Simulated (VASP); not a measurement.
## Fe: single point with PBE

Crystal: Fe.

```xyz
2
Lattice="2.8660 0.0000 0.0000 0.0000 2.8660 0.0000 0.0000 0.0000 2.8660" Properties=species:S:1:pos:R:3 pbc="T T T"
Fe    0.0000    0.0000    0.0000
Fe    1.4903    1.4330    1.4330
```

| Property | Result |
| --- | --- |
| Program | VASP 6.6.1 |
| Task | single point |
| Functional | PBE |
| Potentials or basis | VASP PAW PBE potentials, release 64 (Fe) |
| Cutoff | 600 eV |
| k mesh | 2 × 2 × 2 |
| Occupations | fermi-dirac, width 0.272114 eV |
| Spin | non-collinear spin, typed start |
| Starting moments | [[0.0, 0.0, 2.0], [0.518, 0.0, 1.932]] μB |

The pressure is 9.1 GPa, the largest force is 0.124 eV/Å and the band gap on the k mesh is zero (bands 16 and 17 overlap by 0.44 eV). The net moment is 4.67 μB per cell. The valence electrons inside the program's atomic spheres are Fe 7.22.

Forces in eV/Å, atoms in the order of the input:
```
Fe   0.124  0.000  0.000
Fe  -0.124  0.000  0.000
```

Stress tensor (GPa, compression positive):
```
8.58 0.00 0.00
0.00 9.35 0.00
0.00 0.00 9.35
```

Levels at points of the mesh, in eV from the Fermi level:
```tsv
k point	band 13	band 14	band 15	band 16	band 17	band 18	band 19	band 20
(0.00, 0.00, 0.00)	-0.60	-0.60	-0.08	-0.08	-0.05	1.38	1.41	1.95
(0.50, 0.00, 0.00)	-1.10	-0.67	-0.29	-0.24	-0.24	-0.22	-0.22	0.02
(0.00, 0.50, 0.00)	-0.95	-0.95	-0.27	-0.27	-0.17	-0.17	-0.13	-0.13
(0.00, 0.00, 0.50)	-0.95	-0.95	-0.27	-0.27	-0.17	-0.17	-0.13	-0.13
(0.50, 0.50, 0.00)	-0.10	-0.10	0.20	0.20	0.47	0.47	1.27	1.27
(0.00, 0.50, 0.50)	-0.12	-0.12	0.17	0.17	0.49	0.49	1.23	1.23
(0.50, 0.00, 0.50)	-0.10	-0.10	0.20	0.20	0.47	0.47	1.27	1.27
(0.50, 0.50, 0.50)	-1.07	-1.07	-1.07	-1.07	1.68	1.68	1.69	1.69
```

Moments on the atoms (μB; x, y, z):
```
Fe  0.27 0.00 2.23
Fe  0.32 0.00 2.23
```

Run time: 31 s on 1 thread of Intel Xeon 8481C (shared host), peak memory 0.19 GiB.

Caveat: the k points lie up to 1.10 Å⁻¹ apart, too coarse for converged energies, forces and pressures; so wide a smearing shifts energies and pressures.
